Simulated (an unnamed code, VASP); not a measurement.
# GaN in VASP and in the unnamed code

File POSCAR:

```
GaN
1.0
    0.0000000000      2.2489526240      2.2489526240
    2.1790101974      0.0000000000      2.2489526240
    2.1790101974      2.2489526240      0.0000000000
Ga N
1 1
Direct
    0.0000000000      0.0000000000      0.0000000000
    0.7500000000      0.7500000000      0.7500000000
```

File INCAR.step1:

```
SYSTEM = GaN
ALGO     = Normal         ! electronic algorithm
EDIFF    = 1E-5           ! SCF threshold, eV
ENCUT    = 1460           ! plane-wave cutoff, eV
GGA      = PE             ! functional
GGA_COMPAT= .False.      
ISMEAR   = 0              ! smearing method
LASPH    = .True.         ! aspherical terms in the spheres
LCHARG   = .False.        ! write CHGCAR
LREAL    = .False.        ! projectors in reciprocal space
LWAVE    = .True.         ! write WAVECAR
NBANDS   = 16             ! bands
NELM     = 120            ! most SCF steps
PREC     = Accurate       ! precision mode
SIGMA    = 0.01           ! smearing width, eV
```

File INCAR.step2:

```
SYSTEM = GaN
ALGO     = Normal         ! electronic algorithm
EDIFF    = 1E-6           ! SCF threshold, eV
ENCUT    = 1460           ! plane-wave cutoff, eV
GGA_COMPAT= .False.      
ISIF     = 2              ! what is computed and relaxed
ISMEAR   = 0              ! smearing method
ISTART   = 1            
LASPH    = .True.         ! aspherical terms in the spheres
LCHARG   = .False.        ! write CHGCAR
LMIXTAU  = .True.       
LREAL    = .False.        ! projectors in reciprocal space
LWAVE    = .False.        ! write WAVECAR
METAGGA  = R2SCAN         ! meta-GGA
NBANDS   = 16             ! bands
NELM     = 120            ! most SCF steps
PREC     = Accurate       ! precision mode
SIGMA    = 0.01           ! smearing width, eV
```

The input KPOINTS:

```
k-points
0
Gamma
  10 10 10
  0 0 0
```

Input for the unnamed code:

```yaml
crystal:
  lattice:
    - [0.0, 2.248952624, 2.248952624]
    - [2.1790101974, 0.0, 2.248952624]
    - [2.1790101974, 2.248952624, 0.0]
  atoms:
    - { symbol: Ga, position: [0.0, 0.0, 0.0] }
    - { symbol: "N", position: [0.75, 0.75, 0.75] }
kpoints:
  mp_grid: { grid: [10, 10, 10] }
  band_path:
    path:
      - [0.0, 0.0, 0.0]
      - [-0.5, -0.5, 0.0]
      - [-0.375, -0.375, 0.25]
      - [-0.375, 0.0, 0.375]
      - [0.0, 0.0, 0.5]
      - [-0.5, -0.25, 0.25]
    npoints: 1
hamiltonian:
  xc: r2scan
scf:
  occupations: { method: fixed }
  n_extra_bands: 4
output:
  forces: true
  stress: true
  eigenvalues: true
```

Change from the starting cell: uniaxial_x strain -3.1%.

Alike in both runs: task single point; functional r2SCAN; k mesh 10 × 10 × 10; no spin polarisation.

```csv
,VASP,unnamed code
version,VASP 6.6.1,unnamed code
potentials or method,"VASP PAW PBE potentials, release 64 (Ga_d, N_h)","plane waves, PAW"
plane-wave cutoff (eV),1460,500
occupations,"gaussian, width 0.01 eV",fixed
valence electrons in the cell,18,18
```

```csv
,VASP,unnamed code,unnamed code less VASP
gap on the k mesh at the Fermi level (eV),2.27,2.28,+0.010
pressure (GPa),7.8,6.6,-1.24
"traceless stress, the component that is largest in VASP (GPa)",2.46,2.50,+0.040
```

VASP's potentials were made for PBE, not for r2SCAN.

Cost of the runs:

|  | VASP | unnamed code |
| --- | --- | --- |
| wall time | not given | 4.1 s |
| run on | 1 core | 4 threads |
| processor | AMD EPYC 7R13 (Zen 3) | Arm Neoverse N1 |
| launch command | `mpirun -np 1 vasp_std > vasp.out` | `dft run input.yaml --threads 4 --pin off --max-ram 3686MiB --backend cpu --events-out ev --progress --plain --runs-dir out` |

Each time is that of a single run on a host shared with other jobs, which can slow it. A time includes anything else that the run computed. The unnamed code was a development build. These times show the scale of the cost.
